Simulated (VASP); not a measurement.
# CoW3 (Pm-3m) in VASP: further runs

The runs below take CoW3 through single point, with PBE.

Program: VASP 6.6.1. These are calculated values, not measurements. Logs are shortened: lines on timing, memory, paths and dates and some standing lists are left out, and cuts for length are marked.

**1. The cell of the first run**

It takes space group Pm-3m (No. 221, cubic). Conventional cell: a = 3.744 Å, b = 3.744 Å, c = 3.744 Å, α = 90.00°, β = 90.00°, γ = 90.00°. Within 3.5 Å of Co (site symmetry m-3m) lie 12 W at 2.65 Å. W (site symmetry 4/mmm) has 4 Co at 2.65 Å and 8 W at 2.65 Å within 3.5 Å.

**2. Single point, PBE, collinear spin, ferromagnetic start**

The input, INCAR:

```
SYSTEM = CoW3
PREC = Accurate
ENCUT = 520
EDIFF = 1E-6
ISMEAR = -1
SIGMA = 0.1
LREAL = .False.
LASPH = .True.
NELM = 150
ALGO = Normal
ISIF = 2
LWAVE = .False.
LCHARG = .True.
ISPIN = 2
MAGMOM = 3.2 0 0 0
LORBIT = 11
LMAXMIX = 4
GGA = PE
LELF = .True.
LVHAR = .True.
NBANDS = 38
```

The input, KPOINTS:

```
Automatic mesh
0
Gamma
  6 6 6
  0 0 0
```

The input, POSCAR:

```
CoW3
1.0
    3.7443518340      0.0000000000      0.0000000000
    0.0000000000      3.7443518340      0.0000000000
    0.0000000000      0.0000000000      3.7443518340
Co W
1 3
Direct
    0.0000000000      0.0000000000      0.0000000000
    0.0000000000      0.5000000000      0.5000000000
    0.5000000000      0.0000000000      0.5000000000
    0.5000000000      0.5000000000      0.0000000000
```

Potentials or basis: VASP PAW PBE potentials, release 64 (Co, W_sv).

Run with:

```
cat potpaw_PBE.64/Co/POTCAR potpaw_PBE.64/W_sv/POTCAR > POTCAR
mpirun -np 1 vasp_std > vasp.out
```

OUTCAR:

```text
SYSTEM = CoW3
   PREC = Accurate
   ENCUT = 520
   EDIFF = 1E-6
   ISMEAR = -1
   LREAL = .False.
   LASPH = .True.
   NELM = 150
   ISIF = 2
   ISPIN = 2
   LORBIT = 11
   GGA = PE

 ion  position               nearest neighbor table
   1  0.000  0.000  0.000-   2 2.65   3 2.65   4 2.65   2 2.65   3 2.65   2 2.65   4 2.65   2 2.65
                             3 2.65   4 2.65   3 2.65   4 2.65
   2  0.000  0.500  0.500-   1 2.65   3 2.65   4 2.65   1 2.65   4 2.65   1 2.65   3 2.65   1 2.65
                             3 2.65   4 2.65   4 2.65   3 2.65
   3  0.500  0.000  0.500-   1 2.65   2 2.65   4 2.65   1 2.65   4 2.65   2 2.65   4 2.65   4 2.65
                             1 2.65   2 2.65   1 2.65   2 2.65
   4  0.500  0.500  0.000-   1 2.65   2 2.65   3 2.65   2 2.65   3 2.65   1 2.65   3 2.65   3 2.65
                             1 2.65   2 2.65   2 2.65   1 2.65

  LATTYP: Found a simple cubic cell.
 ALAT       =     3.7443518340

  Lattice vectors:

 A1 = (   3.7443518340,   0.0000000000,   0.0000000000)
 A2 = (   0.0000000000,   3.7443518340,   0.0000000000)
 A3 = (   0.0000000000,   0.0000000000,   3.7443518340)

Analysis of symmetry for initial positions (statically):
=====================================================================
 Subroutine PRICEL returns:
 Original cell was already a primitive cell.

 Routine SETGRP: Setting up the symmetry group for a
 simple cubic supercell.

 Subroutine GETGRP returns: Found 48 space group operations
 (whereof 48 operations were pure point group operations)
 out of a pool of 48 trial point group operations.

The static configuration has the point symmetry O_h .

Analysis of symmetry for dynamics (positions and initial velocities):
=====================================================================
 Subroutine PRICEL returns:
 Original cell was already a primitive cell.

 Routine SETGRP: Setting up the symmetry group for a
 simple cubic supercell.

 Subroutine GETGRP returns: Found 48 space group operations
 (whereof 48 operations were pure point group operations)
 out of a pool of 48 trial point group operations.

The dynamic configuration has the point symmetry O_h .

Analysis of structural, dynamic, and magnetic symmetry:
=====================================================================
 Subroutine PRICEL returns:
 Original cell was already a primitive cell.

 Routine SETGRP: Setting up the symmetry group for a
 simple cubic supercell.

 Subroutine GETGRP returns: Found 48 space group operations
 (whereof 48 operations were pure point group operations)
 out of a pool of 48 trial point group operations.

The overall configuration has the point symmetry O_h .

 Subroutine INISYM returns: Found 48 space group operations
 (whereof 48 operations are pure point group operations),
 and found     1 'primitive' translations

----------------------------------------------------------------------------------------

                                     Primitive cell

  volume of cell :      52.4965

  direct lattice vectors                    reciprocal lattice vectors
     3.744351834  0.000000000  0.000000000     0.267068920  0.000000000  0.000000000
     0.000000000  3.744351834  0.000000000     0.000000000  0.267068920  0.000000000
     0.000000000  0.000000000  3.744351834     0.000000000  0.000000000  0.267068920

  length of vectors
     3.744351834  3.744351834  3.744351834     0.267068920  0.267068920  0.267068920

  position of ions in fractional coordinates (direct lattice)
     0.000000000  0.000000000  0.000000000
     0.000000000  0.500000000  0.500000000
     0.500000000  0.000000000  0.500000000
     0.500000000  0.500000000  0.000000000

  ion indices of the primitive-cell ions
   primitive index   ion index
                 1           1
                 2           2
                 3           3
                 4           4

----------------------------------------------------------------------------------------

 KPOINTS: Automatic mesh

Automatic generation of k-mesh.
 Grid dimensions read from file:
 generate k-points for:    6    6    6

 Generating k-lattice:

  Cartesian coordinates                     Fractional coordinates (reciprocal lattice)
     0.044511487  0.000000000  0.000000000     0.166666667  0.000000000  0.000000000
     0.000000000  0.044511487  0.000000000     0.000000000  0.166666667  0.000000000
     0.000000000  0.000000000  0.044511487     0.000000000  0.000000000  0.166666667

  Length of vectors
     0.044511487  0.044511487  0.044511487

  Shift w.r.t. Gamma in fractional coordinates (k-lattice)
     0.000000000  0.000000000  0.000000000

 Subroutine IBZKPT returns following result:
 ===========================================

 Found     20 irreducible k-points:

 Following reciprocal coordinates:
            Coordinates               Weight
  0.000000  0.000000  0.000000      1.000000
  0.166667  0.000000  0.000000      6.000000
  0.333333  0.000000  0.000000      6.000000
  0.500000  0.000000  0.000000      3.000000
  0.166667  0.166667  0.000000     12.000000
  0.333333  0.166667  0.000000     24.000000
[... 12 lines left out ...]
  0.500000  0.500000  0.333333      6.000000
  0.500000  0.500000  0.500000      1.000000
   k-points           NKPTS =     20   k-points in BZ     NKDIM =     20   number of bands    NBANDS=     38
   number of dos      NEDOS =    301   number of ions     NIONS =      4
   total plane-waves  NPLWV =  21952
   dimension x,y,z NGX =    28 NGY =   28 NGZ =   28
   dimension x,y,z NGXF=    56 NGYF=   56 NGZF=   56
   ions per type =               1   3
   NGX,Y,Z   is equivalent  to a cutoff of  12.43, 12.43, 12.43 a.u.
   NGXF,Y,Z  is equivalent  to a cutoff of  24.86, 24.86, 24.86 a.u.
 SYSTEM =  CoW3
   PREC   = accura    normal or accurate (medium, high low for compatibility)
   ISTART =      0    job   : 0-new  1-cont  2-samecut
   ICHARG =      2    charge: 1-file 2-atom 10-const
   ISPIN  =      2    spin polarized calculation?
   LNONCOLLINEAR =      F non collinear calculations
   LSORBIT =      F    spin-orbit coupling
   LASPH  =      T    aspherical Exc in radial PAW
   ENCUT  =  520.0 eV  38.22 Ry    6.18 a.u.   6.96  6.96  6.96*2*pi/ulx,y,z
   NELM   =    150;   NELMIN=  2; NELMDL= -5     # of ELM steps
   EDIFF  = 0.1E-05   stopping-criterion for ELM
   LREAL  =      F    real-space projection
   EDIFFG = 0.1E-04   stopping-criterion for IOM
   NSW    =      0    number of steps for IOM
   IBRION =     -1    ionic relax: 0-MD 1-quasi-New 2-CG
   NFREE  =      0    steps in history (QN), initial steepest desc. (CG)
   ISIF   =      2    stress and relaxation
   ISYM   =      2    0-nonsym 1-usesym 2-fastsym
   POTIM  = 0.5000    time-step for ionic-motion
   TEBEG  =    0.0;   TEEND  =   0.0 temperature during run
   PSTRESS=    0.0 pullay stress
   NELECT =      51.0000    total number of electrons
   NUPDOWN=      -1.0000    fix difference up-down
   EMIN   =  10.00;   EMAX   =-10.00  energy-range for DOS
   EFERMI =   0.00;   METHOD = LEGACY
   ISMEAR =    -1;   SIGMA  =   0.10  broadening in eV -4-tet -1-fermi 0-gaus
   EFERMI_NEDOS =   21; number of points for ismear=-14 and -15
   IALGO  =     38    algorithm
   IMIX   =      4    mixing-type and parameters
     AMIX     =   0.40;   BMIX     =  1.00
     AMIX_MAG =   1.60;   BMIX_MAG =  1.00
  volume/ion in A,a.u.               =      13.12        88.57
  Fermi-wavevector in a.u.,A,eV,Ry     =   1.621393  3.063988 35.768555  2.628915
  Thomas-Fermi vector in A             =   2.715176
   LORBIT       =     11    0 simple, 1 ext, 2 COOP (PROOUT), +10 PAW based schemes
   GGA     = PE    functional components
   LHFCALC =     F    Hartree Fock is set to
   AEXX    =    0.0000 exact exchange contribution
   IVDW    =     0    specifies the selected vdW correction
   LEPSILON=     F    determine dielectric tensor
   LRPA    =     F    only Hartree local field effects (RPA)
 spin polarized calculation
  energy-cutoff  :      520.00
  volume of cell :       52.50
 maximum number of plane-waves:      1434
 NGX is ok and might be reduce to    28

 number of electron      50.9999981 magnetization       0.0071048

 number of electron      50.9999981 magnetization      -0.0020528

 Free energy of the ion-electron system (eV)
  ---------------------------------------------------
  ext. energy  EPLUGINS =         0.00000000
  ---------------------------------------------------
  free energy    TOTEN  =       -44.04620016 eV

  energy without entropy =      -43.90712600  energy(sigma->0) =      -43.97666308

 E-fermi :  12.3139     XC(G=0): -14.2038

 val. band max:       12.3128970735   @ k =   0.1667   0.1667   0.0000
 cond. band min:      12.3149342012   @ k =   0.1667   0.1667   0.0000
 fundamental gap:      0.0020371277
 Fermi energy:        12.3139429932

 spin component 1

 k-point     1 :       0.0000    0.0000    0.0000
  band No.  band energies     occupation
      1     -61.1818      1.00000
      2     -60.9055      1.00000
      3     -60.9055      1.00000
      4     -26.1651      1.00000
      5     -26.1651      1.00000
      6     -26.1651      1.00000
[... 29 lines left out ...]
     36      20.0927      0.00000
     37      24.6362      0.00000

 k-point     2 :       0.1667    0.0000    0.0000
  band No.  band energies     occupation
      1     -61.1655      1.00000
      2     -60.9219      1.00000
      3     -60.9053      1.00000
      4     -26.1108      1.00000
      5     -26.1108      1.00000
      6     -26.0801      1.00000
[... 29 lines left out ...]
     36      20.1374      0.00000
     37      23.4518      0.00000
[... 678 lines left out ...]
     36      19.4758      0.00000
     37      24.0072      0.00000

 k-point    20 :       0.5000    0.5000    0.5000
  band No.  band energies     occupation
      1     -60.9961      1.00000
      2     -60.9961      1.00000
      3     -60.9961      1.00000
      4     -26.7202      1.00000
      5     -26.0181      1.00000
      6     -26.0181      1.00000
[... 29 lines left out ...]
     36      19.0944      0.00000
     37      23.8983      0.00000
 Fermi energy:        12.3139429932

 spin component 2

 k-point     1 :       0.0000    0.0000    0.0000
  band No.  band energies     occupation
      1     -61.1818      1.00000
      2     -60.9056      1.00000
      3     -60.9056      1.00000
      4     -26.1652      1.00000
      5     -26.1652      1.00000
      6     -26.1652      1.00000
[... 29 lines left out ...]
     36      20.0926      0.00000
     37      24.6360      0.00000

 k-point     2 :       0.1667    0.0000    0.0000
  band No.  band energies     occupation
      1     -61.1655      1.00000
      2     -60.9219      1.00000
      3     -60.9054      1.00000
      4     -26.1108      1.00000
      5     -26.1108      1.00000
      6     -26.0802      1.00000
[... 29 lines left out ...]
     36      20.1373      0.00000
     37      23.4515      0.00000
[... 678 lines left out ...]
     36      19.4757      0.00000
     37      24.0068      0.00000

 k-point    20 :       0.5000    0.5000    0.5000
  band No.  band energies     occupation
      1     -60.9962      1.00000
      2     -60.9962      1.00000
      3     -60.9962      1.00000
      4     -26.7202      1.00000
      5     -26.0182      1.00000
      6     -26.0182      1.00000
[... 29 lines left out ...]
     36      19.0944      0.00000
     37      23.8979      0.00000
 [bands above 37 left out]

------------------------ aborting loop because EDIFF is reached ----------------------------------------

  FORCE on cell =-STRESS in cart. coord.  units (eV):
  Direction    XX          YY          ZZ          XY          YZ          ZX
  --------------------------------------------------------------------------------------
  -------------------------------------------------------------------------------------
  Total       14.7153766     14.7153766     14.7153766     -0.0000000     -0.0000000      0.0000000
  in kB      449.1092632    449.1092632    449.1092632     -0.0000000     -0.0000000      0.0000000
  external PRESSURE =     449.1092632 kB  Pullay stress =       0.0000000 kB

 VOLUME and BASIS-vectors are now :
 -----------------------------------------------------------------------------
  energy-cutoff  :      520.00
  volume of cell :       52.50
      direct lattice vectors                 reciprocal lattice vectors
     3.744351834  0.000000000  0.000000000     0.267068920  0.000000000  0.000000000
     0.000000000  3.744351834  0.000000000     0.000000000  0.267068920  0.000000000
     0.000000000  0.000000000  3.744351834     0.000000000  0.000000000  0.267068920

 POSITION                                       TOTAL-FORCE (eV/Angst)
 -----------------------------------------------------------------------------------
      0.00000      0.00000      0.00000         0.000000      0.000000      0.000000
      0.00000      1.87218      1.87218         0.000000      0.000000      0.000000
      1.87218      0.00000      1.87218         0.000000      0.000000      0.000000
      1.87218      1.87218      0.00000         0.000000      0.000000      0.000000
 -----------------------------------------------------------------------------------
    total drift:                                0.000000      0.000000      0.000000

  FREE ENERGIE OF THE ION-ELECTRON SYSTEM (eV)
  ---------------------------------------------------
  free  energy   TOTEN  =       -44.0462001621 eV

  energy  without entropy=      -43.9071260048  energy(sigma->0) =      -43.97666308

 total charge

# of ion       s       p       d       tot
------------------------------------------
    1        0.528   0.675   7.384   8.587
    2        2.453   6.367   3.575  12.395
    3        2.453   6.367   3.575  12.395
    4        2.453   6.367   3.575  12.395
--------------------------------------------------
tot          7.888  19.776  18.109  45.773

 magnetization (x)

# of ion       s       p       d       tot
------------------------------------------
    1       -0.000  -0.000  -0.002  -0.002
    2        0.000   0.000  -0.000  -0.000
    3        0.000   0.000  -0.000  -0.000
    4        0.000   0.000  -0.000  -0.000
--------------------------------------------------
tot         -0.000  -0.000  -0.002  -0.002
```

It took 87 s on 1 thread of Intel Xeon Platinum 8488C (Sapphire Rapids), shared host; peak memory 0.2 GiB.

Results:

| Item | Value |
| --- | --- |
| Free energy | -44.0462 eV |
| Pressure | 44.9 GPa |
| Net moment | 0.00 μB per cell |
| Valence electrons inside the program's atomic spheres | Co 8.59; W 12.39 |

Levels at points of the mesh, in eV from the Fermi level:
Spin up:
```csv
k point,band 23,band 24,band 25,band 26,band 27,band 28
"(0.00, 0.00, 0.00)",0.47,0.47,3.38,3.38,3.38,3.64
"(0.50, 0.00, 0.00)",-1.20,0.08,0.31,0.31,0.73,1.13
"(0.50, 0.50, 0.00)",-2.27,-2.11,-1.14,0.64,0.64,1.09
"(0.50, 0.50, 0.50)",-1.00,-1.00,0.75,0.75,0.75,1.76
```
Spin down:
| k point | band 22 | band 23 | band 24 | band 25 | band 26 | band 27 | band 28 | band 29 |
| --- | --- | --- | --- | --- | --- | --- | --- | --- |
| (0.00, 0.00, 0.00) | -1.29 | 0.46 | 0.46 | 3.38 | 3.38 | 3.38 | 3.64 | 3.64 |
| (0.50, 0.00, 0.00) | -2.18 | -1.20 | 0.08 | 0.31 | 0.31 | 0.73 | 1.13 | 2.08 |
| (0.50, 0.50, 0.00) | -2.27 | -2.27 | -2.11 | -1.14 | 0.64 | 0.64 | 1.09 | 1.09 |
| (0.50, 0.50, 0.50) | -1.00 | -1.00 | -1.00 | 0.75 | 0.75 | 0.75 | 1.76 | 2.87 |

Caveat: the cell stands under pressure; the moments typed at the start vanished in this run; spin-orbit coupling is left out, which moves the levels of the heavy elements.

**3. Single point, PBE, collinear spin, ferromagnetic start**

This run uses another cell than the first one, of 13.72 Å³/atom.

The input, INCAR:

```
SYSTEM = CoW3
PREC     = Accurate       ! precision mode
ENCUT    = 520            ! plane-wave cutoff, eV
EDIFF    = 1E-7           ! SCF threshold, eV
ISMEAR   = -1             ! smearing method
SIGMA    = 0.1            ! smearing width, eV
LREAL    = .False.        ! projectors in reciprocal space
LASPH    = .True.         ! aspherical terms in the spheres
NELM     = 150            ! most SCF steps
ALGO     = Normal         ! electronic algorithm
ISIF     = 2              ! what is computed and relaxed
LWAVE    = .False.        ! write WAVECAR
LCHARG   = .False.        ! write CHGCAR
ISPIN    = 2              ! spin polarisation
MAGMOM   = 3.2 0 0 0      ! initial moments
LORBIT   = 11             ! projections on sites
LMAXMIX  = 4              ! l up to which the mixer works
GGA      = PE             ! functional
NBANDS   = 38             ! bands
```

KPOINTS is that of step 2.

The input, POSCAR:

```
CoW3
1.0
    3.8002459227      0.0000000000      0.0000000000
    0.0000000000      3.8002459227      0.0000000000
    0.0000000000      0.0000000000      3.8002459227
Co W
1 3
Direct
    0.0000000000      0.0000000000      0.0000000000
    0.0000000000      0.5000000000      0.5000000000
    0.5000000000      0.0000000000      0.5000000000
    0.5000000000      0.5000000000      0.0000000000
```

Potentials or basis: VASP PAW PBE potentials, release 64 (Co, W_sv).

Run with:

```
cat potpaw_PBE.64/Co/POTCAR potpaw_PBE.64/W_sv/POTCAR > POTCAR
mpirun -np 1 vasp_std > vasp.out
```

Run time: 1.7 min. Hardware: 1 thread of Intel Xeon Platinum 8488C (Sapphire Rapids), shared host; peak memory 0.21 GiB.

It converged, with:

| Property | Result |
| --- | --- |
| Free energy | -44.5722 eV |
| Pressure | 26.2 GPa |
| Net moment | 0.00 μB per cell |
| Valence electrons inside the program's atomic spheres | Co 8.48; W 12.28 |

Levels at points of the mesh, in eV from the Fermi level:
Spin up:
| k point | band 21 | band 22 | band 23 | band 24 | band 25 | band 26 | band 27 | band 28 | band 29 | band 30 |
| --- | --- | --- | --- | --- | --- | --- | --- | --- | --- | --- |
| (0.00, 0.00, 0.00) | -1.20 | -1.20 | 0.43 | 0.43 | 3.19 | 3.19 | 3.19 | 3.41 | 3.41 | 3.41 |
| (0.50, 0.00, 0.00) | -2.08 | -2.08 | -1.13 | 0.08 | 0.28 | 0.28 | 0.71 | 1.07 | 2.00 | 2.00 |
| (0.50, 0.50, 0.00) | -2.24 | -2.16 | -2.16 | -1.98 | -1.06 | 0.61 | 0.61 | 1.07 | 1.07 | 1.18 |
| (0.50, 0.50, 0.50) | -1.42 | -0.92 | -0.92 | -0.92 | 0.63 | 0.63 | 0.63 | 1.50 | 2.72 | 2.72 |
Spin down:
| k point | band 22 | band 23 | band 24 | band 25 | band 26 | band 27 | band 28 | band 29 |
| --- | --- | --- | --- | --- | --- | --- | --- | --- |
| (0.00, 0.00, 0.00) | -1.20 | 0.43 | 0.43 | 3.19 | 3.19 | 3.19 | 3.41 | 3.41 |
| (0.50, 0.00, 0.00) | -2.08 | -1.13 | 0.08 | 0.28 | 0.28 | 0.71 | 1.07 | 2.00 |
| (0.50, 0.50, 0.00) | -2.16 | -2.16 | -1.98 | -1.06 | 0.61 | 0.61 | 1.07 | 1.07 |
| (0.50, 0.50, 0.50) | -0.92 | -0.92 | -0.92 | 0.63 | 0.63 | 0.63 | 1.50 | 2.72 |

Caveat: the cell stands under pressure; the moments typed at the start vanished in this run; spin-orbit coupling is left out, which moves the levels of the heavy elements.

[end of part 1 of 3]
